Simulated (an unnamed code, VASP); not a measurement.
Two plane-wave programs on ZrSi3

File INCAR:

```
SYSTEM = ZrSi3
PREC = Accurate
ENCUT = 600
EDIFF = 1E-6
ISMEAR = 0
SIGMA = 0.1
LREAL = .FALSE.
LASPH = .TRUE.
NELM = 80
ALGO = Normal
ISIF = 3
LWAVE = .FALSE.
LCHARG = .FALSE.
GGA = PE
IBRION = 2
NSW = 90
EDIFFG = -0.04
```

The input KPOINTS:

```
Automatic mesh
0
G
  6 6 4
  0 0 0
```

Contents of POSCAR:

```
ZrSi3
1.0
    3.9127698900      0.0000000000      0.0000000000
   -1.9563849400      3.3885581200      0.0000000000
    0.0000000000      0.0000000000      5.6684431600
Zr Si
1 3
Direct
    0.0000000000      0.0000000000      0.5000000000
    0.5000000000      0.0000000000      0.0000000000
    0.0000000000      0.5000000000      0.0000000000
    0.5000000000      0.5000000000      0.0000000000
```

Input for the unnamed code:

```yaml
crystal:
  lattice:
    - [3.91276989, 0.0, 0.0]
    - [-1.95638494, 3.38855812, 0.0]
    - [0.0, 0.0, 5.66844316]
  atoms:
    - { symbol: Zr, position: [0.0, 0.0, 0.5] }
    - { symbol: Si, position: [0.5, 0.0, 0.0] }
    - { symbol: Si, position: [0.0, 0.5, 0.0] }
    - { symbol: Si, position: [0.5, 0.5, 0.0] }
basis:
  ecutwfc: 420
kpoints:
  mp_grid: { grid: [6, 6, 4] }
hamiltonian:
  xc: pbe
scf:
  occupations: { method: gaussian, width: 0.1 }
  lower_state_search: "off"
output:
  forces: true
  stress: true
  eigenvalues: true
relax:
  adjacent_minimum: "off"
  f_tol: 0.04
  max_steps: 70
  cell: { stress_tol: 0.4 }
```

Alike in both runs: task relaxation of cell and atoms; functional PBE; k mesh 6 × 6 × 4; occupations gaussian, width 0.1 eV; no spin polarisation.

|  | VASP | unnamed code |
| --- | --- | --- |
| version | VASP 6.6.1 | unnamed code |
| potentials or method | VASP PAW PBE potentials, release 64 (Zr_sv, Si), cutoff 600 eV | scalar-relativistic, plane waves, PAW |
| valence electrons in the cell | 24 | 24 |

|  | VASP | unnamed code | unnamed code less VASP |
| --- | --- | --- | --- |
| gap on the k mesh at the Fermi level, each at its own relaxed structure (eV) | none | none | - |
| relaxed volume (Å³/atom) | 15.80 | 15.83 | +0.027 |
| relaxed cell length with the largest relative difference (Å) | 2.820 | 2.823 | +0.0028 |

A gap of «none» marks a metal or a gap that the smearing closes.

Noted on VASP's run: the volume moved by over 15 %.

Cost of the runs:

|  | unnamed code | VASP |
| --- | --- | --- |
| wall time | 42 s | not given |
| run on | 1 thread | 1 core |
| processor | Intel Xeon at 2.7 GHz | AMD EPYC 7R13 |
| launch command | `dft run input.yaml --threads 1 --pin off --max-ram 2560MiB --backend cpu --events-out ev --progress --plain --runs-dir out` | `mpirun -np 1 vasp_std > vasp.out` |

Each time is that of a single run on a host shared with other jobs, which can slow it. The unnamed code's time covers its whole relaxation, of 20 steps. The unnamed code was a development build. These times show the scale of the cost.
